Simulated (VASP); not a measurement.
# Cu12N in VASP: relaxation of the atoms with PBE

Aim: the relaxation of the atoms of Cu12N with PBE.

All numbers are computed with VASP 6.6.1; they aren't measurements. Logs are shortened: lines on timing, memory, paths and dates and some standing lists are left out, and cuts for length are marked.

## 1. The cell of the first run

The cell holds a slab with vacuum, 13 atoms: a = 5.132 Å, b = 5.132 Å, c = 19.622 Å, α = 90.00°, β = 90.00°, γ = 120.00°.

## 2. Relaxation of the atoms, PBE

Input file INCAR:

```
SYSTEM = Cu12N
PREC = Accurate
ENCUT = 520
EDIFF = 1E-7
ISMEAR = 0
SIGMA = 0.1
LREAL = .FALSE.
LASPH = .TRUE.
NELM = 100
ALGO = Normal
ISIF = 2
LWAVE = .FALSE.
LCHARG = .FALSE.
LDIPOL = .TRUE.
IDIPOL = 3
DIPOL = 0.5 0.5 0.323
GGA = PE
IBRION = 2
NSW = 36
EDIFFG = -0.025
KPAR = 4
```

Input file KPOINTS:

```
Automatic mesh
0
G
  6 6 1
  0 0 0
```

Input file POSCAR:

```
Cu12N
1.0
    5.1319544695      0.0000000000      0.0000000000
   -2.5659772347      4.4444029416      0.0000000000
    0.0000000000      0.0000000000     19.6215699228
Cu N
12 1
Selective dynamics
Direct
    0.3333333333      0.1666666667      0.2038572864  F F F
    0.3333333333      0.6666666667      0.2038572864  F F F
    0.8333333333      0.1666666667      0.2038572864  F F F
    0.8333333333      0.6666666667      0.2038572864  F F F
    0.1666666667      0.3333333333      0.3088787979  F F F
    0.1666666667      0.8333333333      0.3088787979  F F F
    0.6666666667      0.3333333333      0.3088787979  F F F
    0.6666666667      0.8333333333      0.3088787979  F F F
    0.0000000000      0.0000000000      0.4139103015  F F F
    0.0000000000      0.5000000000      0.4139103015  F F F
    0.5000000000      0.0000000000      0.4139103015  F F F
    0.5000000000      0.5000000000      0.4139103015  F F F
    0.0000000000      0.1666666667      0.4910370000  F F T
```

Potentials or basis: VASP PAW PBE potentials, release 64 (Cu, N).

Started as:

```bash
$ cat potpaw_PBE.64/Cu/POTCAR potpaw_PBE.64/N/POTCAR > POTCAR
$ mpirun -np 4 vasp_std > vasp.out
```

OUTCAR:

```text
SYSTEM = Cu12N
   PREC = Accurate
   ENCUT = 520
   EDIFF = 1E-7
   ISMEAR = 0
   LREAL = .FALSE.
   LASPH = .TRUE.
   NELM = 100
   ISIF = 2
   GGA = PE
   IBRION = 2
   NSW = 36
   EDIFFG = -0.025

 ion  position               nearest neighbor table
   1  0.333  0.167  0.204-   5 2.54   6 2.54   7 2.54   2 2.57   2 2.57   4 2.57   4 2.57   3 2.57
                             3 2.57
   2  0.333  0.667  0.204-   6 2.54   5 2.54   8 2.54   1 2.57   1 2.57   3 2.57   3 2.57   4 2.57
                             4 2.57
   3  0.833  0.167  0.204-   7 2.54   8 2.54   5 2.54   4 2.57   4 2.57   2 2.57   2 2.57   1 2.57
                             1 2.57
   4  0.833  0.667  0.204-   8 2.54   7 2.54   6 2.54   3 2.57   3 2.57   1 2.57   1 2.57   2 2.57
                             2 2.57
   5  0.167  0.333  0.309-   1 2.54   2 2.54   3 2.54   9 2.54  12 2.54  10 2.54   6 2.57   6 2.57
                             8 2.57   8 2.57   7 2.57   7 2.57
   6  0.167  0.833  0.309-   2 2.54   1 2.54   4 2.54  10 2.54  11 2.54   9 2.54   5 2.57   5 2.57
                             7 2.57   7 2.57   8 2.57   8 2.57
   7  0.667  0.333  0.309-   3 2.54   4 2.54   1 2.54  11 2.54  10 2.54  12 2.54   8 2.57   8 2.57
                             6 2.57   6 2.57   5 2.57   5 2.57
   8  0.667  0.833  0.309-   4 2.54   3 2.54   2 2.54  12 2.54   9 2.54  11 2.54   7 2.57   7 2.57
                             5 2.57   5 2.57   6 2.57   6 2.57
   9  0.000  0.000  0.414-  13 1.74   5 2.54   8 2.54   6 2.54  10 2.57  10 2.57  12 2.57  12 2.57
                            11 2.57  11 2.57
  10  0.000  0.500  0.414-  13 2.28   6 2.54   7 2.54   5 2.54   9 2.57   9 2.57  11 2.57  11 2.57
                            12 2.57  12 2.57
  11  0.500  0.000  0.414-   7 2.54   6 2.54   8 2.54  12 2.57  12 2.57  10 2.57  10 2.57   9 2.57
                             9 2.57
  12  0.500  0.500  0.414-   8 2.54   5 2.54   7 2.54  11 2.57  11 2.57   9 2.57   9 2.57  10 2.57
                            10 2.57
  13  0.000  0.167  0.491-   9 1.74  10 2.28

  LATTYP: Found a hexagonal cell.
 ALAT       =     5.1319544695
 C/A-ratio  =     3.8234107569

  Lattice vectors:

 A1 = (   5.1319544695,   0.0000000000,   0.0000000000)
 A2 = (  -2.5659772347,   4.4444029416,   0.0000000000)
 A3 = (   0.0000000000,   0.0000000000,  19.6215699228)

Analysis of symmetry for initial positions (statically):
=====================================================================
 Subroutine PRICEL returns:
 Original cell was already a primitive cell.

 Routine SETGRP: Setting up the symmetry group for a
 hexagonal supercell.

 Subroutine GETGRP returns: Found  1 space group operations
 (whereof  1 operations were pure point group operations)
 out of a pool of 24 trial point group operations.

The static configuration has the point symmetry C_1 .

Analysis of symmetry for dynamics (positions and initial velocities):
=====================================================================
[... 165 lines left out ...]
   LORBIT       =      0    0 simple, 1 ext, 2 COOP (PROOUT), +10 PAW based schemes
   GGA     = PE    functional components
   LHFCALC =     F    Hartree Fock is set to
   AEXX    =    0.0000 exact exchange contribution
   IVDW    =     0    specifies the selected vdW correction
   LEPSILON=     F    determine dielectric tensor
   LRPA    =     F    only Hartree local field effects (RPA)
 conjugate gradient relaxation of ions
 non-spin polarized calculation
 Gauss-broadening in eV      SIGMA  =   0.10
  energy-cutoff  :      520.00
  volume of cell :      447.54
 maximum number of plane-waves:     12109
 NGX is ok and might be reduce to    40

 dipolmoment           0.000000      0.000000     -0.432357 electrons x Angstroem

--------------------------------------- Ionic step        1  -------------------------------------------

 number of electron     137.0000027 magnetization

 Free energy of the ion-electron system (eV)
  ---------------------------------------------------
  ext. energy  EPLUGINS =         0.00000000
  ---------------------------------------------------
  free energy    TOTEN  =       -46.44288117 eV

  energy without entropy =      -46.40161106  energy(sigma->0) =      -46.42224612

------------------------ aborting loop because EDIFF is reached ----------------------------------------

  FORCE on cell =-STRESS in cart. coord.  units (eV):
  Direction    XX          YY          ZZ          XY          YZ          ZX
  --------------------------------------------------------------------------------------
  -------------------------------------------------------------------------------------
  Total       -3.5397072     -2.8670289     -0.3623385     -0.6597437      1.9643555     -1.2859462
  in kB      -12.6720811    -10.2639064     -1.2971646     -2.3618693      7.0323536     -4.6036619
  external PRESSURE =      -8.0777174 kB  Pullay stress =       0.0000000 kB
[... 81 lines left out ...]
--------------------------------------- Ionic step        3  -------------------------------------------

 number of electron     137.0000027 magnetization

 dipolmoment           0.000000      0.000000      0.204373 electrons x Angstroem

 Free energy of the ion-electron system (eV)
  ---------------------------------------------------
  ext. energy  EPLUGINS =         0.00000000
  ---------------------------------------------------
  free energy    TOTEN  =       -46.48279111 eV

  energy without entropy =      -46.44095927  energy(sigma->0) =      -46.46187519

 E-fermi :  -1.1255     XC(G=0):  -5.1411

 val. band max:       -1.1317847487   @ k =   0.3333   0.0000   0.0000
 cond. band min:      -1.1161822784   @ k =   0.0000   0.3333   0.0000
 fundamental gap:      0.0156024703
 Fermi energy:        -1.1255251064

 k-point     1 :       0.0000    0.0000    0.0000
  band No.  band energies     occupation
      1     -14.5984      2.00000
      2      -9.7153      2.00000
      3      -7.6491      2.00000
      4      -6.4116      2.00000
      5      -6.1034      2.00000
      6      -6.0036      2.00000
[... 1649 lines left out ...]
     79       3.6097      0.00000
     80       4.4161      0.00000
 [bands above 80 left out]

------------------------ aborting loop because EDIFF is reached ----------------------------------------

 vacuum level on the upper side and lower side of the slab       (xc-potential included)         0.785        -0.793

  FORCE on cell =-STRESS in cart. coord.  units (eV):
  Direction    XX          YY          ZZ          XY          YZ          ZX
  --------------------------------------------------------------------------------------
  -------------------------------------------------------------------------------------
  Total       -3.3158319     -2.3213514      1.4997657     -0.9472722      2.7877446     -1.7647820
  in kB      -11.8706121     -8.3103916      5.3691315     -3.3912155      9.9800701     -6.3178845
  external PRESSURE =      -4.9372907 kB  Pullay stress =       0.0000000 kB
[... 28 lines left out ...]
  FREE ENERGIE OF THE ION-ELECTRON SYSTEM (eV)
  ---------------------------------------------------
  free  energy   TOTEN  =       -46.4827911054 eV

  energy  without entropy=      -46.4409592660  energy(sigma->0) =      -46.46187519

 reached required accuracy - stopping structural energy minimisation

 vacuum level on the upper side and lower side of the slab         5.210         3.590
```

CONTCAR:

```text
Cu12N
   1.00000000000000
     5.1319544695000001    0.0000000000000000    0.0000000000000000
    -2.5659772347000001    4.4444029415999999    0.0000000000000000
     0.0000000000000000    0.0000000000000000   19.6215699227999991
  Cu              N
    12     1
Selective dynamics
Direct
[... 16 lines left out ...]
  0.00000000E+00  0.00000000E+00  0.00000000E+00
  0.00000000E+00  0.00000000E+00  0.00000000E+00
  0.00000000E+00  0.00000000E+00  0.00000000E+00
  0.00000000E+00  0.00000000E+00  0.00000000E+00
  0.00000000E+00  0.00000000E+00  0.00000000E+00
  0.00000000E+00  0.00000000E+00  0.00000000E+00
  0.00000000E+00  0.00000000E+00  0.00000000E+00
  0.00000000E+00  0.00000000E+00  0.00000000E+00
  0.00000000E+00  0.00000000E+00  0.00000000E+00
  0.00000000E+00  0.00000000E+00  0.00000000E+00
  0.00000000E+00  0.00000000E+00  0.00000000E+00
```

Wall time 11 min (4 MPI ranks of AMD EPYC 9R45 (Zen 5), shared host); peak memory 0.9 GiB.

Results:

| Quantity | Value |
| --- | --- |
| Free energy | -46.4828 eV |
| Energy gained by relaxing | 3.1 meV/atom |
| Ionic steps | 3 |
| Band gap on the k mesh | zero (an odd number of electrons rules out a gap without spin polarisation) |

The path:
| step | energy change (eV) | largest force on free atoms (eV/Å) | pressure (GPa) |
| --- | --- | --- | --- |
| 1 | 0.0000 | 1.1949 | -0.81 |
| 2 | -0.0395 | 0.1301 | -0.53 |
| 3 | -0.0399 | 0.0000 | -0.49 |

Final structure:
```yaml
crystal:
  lattice:
    - [5.13195, 0.00000, 0.00000]
    - [-2.56598, 4.44440, 0.00000]
    - [0.00000, 0.00000, 19.62157]
  atoms:
    - { symbol: Cu, position: [0.33333, 0.16667, 0.20386] }
    - { symbol: Cu, position: [0.33333, 0.66667, 0.20386] }
    - { symbol: Cu, position: [0.83333, 0.16667, 0.20386] }
    - { symbol: Cu, position: [0.83333, 0.66667, 0.20386] }
    - { symbol: Cu, position: [0.16667, 0.33333, 0.30888] }
    - { symbol: Cu, position: [0.16667, 0.83333, 0.30888] }
    - { symbol: Cu, position: [0.66667, 0.33333, 0.30888] }
    - { symbol: Cu, position: [0.66667, 0.83333, 0.30888] }
    - { symbol: Cu, position: [0.00000, 0.00000, 0.41391] }
    - { symbol: Cu, position: [0.00000, 0.50000, 0.41391] }
    - { symbol: Cu, position: [0.50000, 0.00000, 0.41391] }
    - { symbol: Cu, position: [0.50000, 0.50000, 0.41391] }
    - { symbol: N, position: [0.00000, 0.16667, 0.48778] }
```

With open d or f shells a metallic result of PBE can be an artefact of self-interaction; +U or a hybrid may open a gap.
